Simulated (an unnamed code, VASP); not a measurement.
# CdO: VASP and the unnamed code over several settings

```
Cd O
1.0
     0.00000    2.30154    2.30154
     2.30154    0.00000    2.30154
     2.30154    2.30154    0.00000
Cd O
1 1
Direct
  0.00000 0.00000 0.00000
  0.50000 0.50000 0.50000
```

Single points on this cell with VASP 6.6.1 and the unnamed code. Each row is one pair of runs. Alike in all rows: spin: off; k mesh: 10 × 10 × 10; smearing: fermi-dirac, width 0.05 eV; VASP's potentials, cutoff: VASP PAW PBE potentials, release 64 (Cd_sv_GW, O), 700 eV; the unnamed code's potentials, cutoff: unnamed-code PAW, 420 eV.

| level | gap on the k mesh at the Fermi level (eV), VASP | gap on the k mesh at the Fermi level (eV), the unnamed code | pressure (GPa), VASP | pressure (GPa), the unnamed code |
| --- | --- | --- | --- | --- |
| BLYP+D3(BJ) | none | none | 14.7 | 14.8 |
| revPBE | none | none | 20.4 | 20.6 |
| BLYP | none | none | 23.6 | 23.7 |
| PBE+D4 | none | none | 12.8 | 13.0 |

Pressure (GPa): the two programs differ by at most 0.18.

A gap of «none» marks a metal or a gap that the smearing closes.

The unnamed code was a development build.
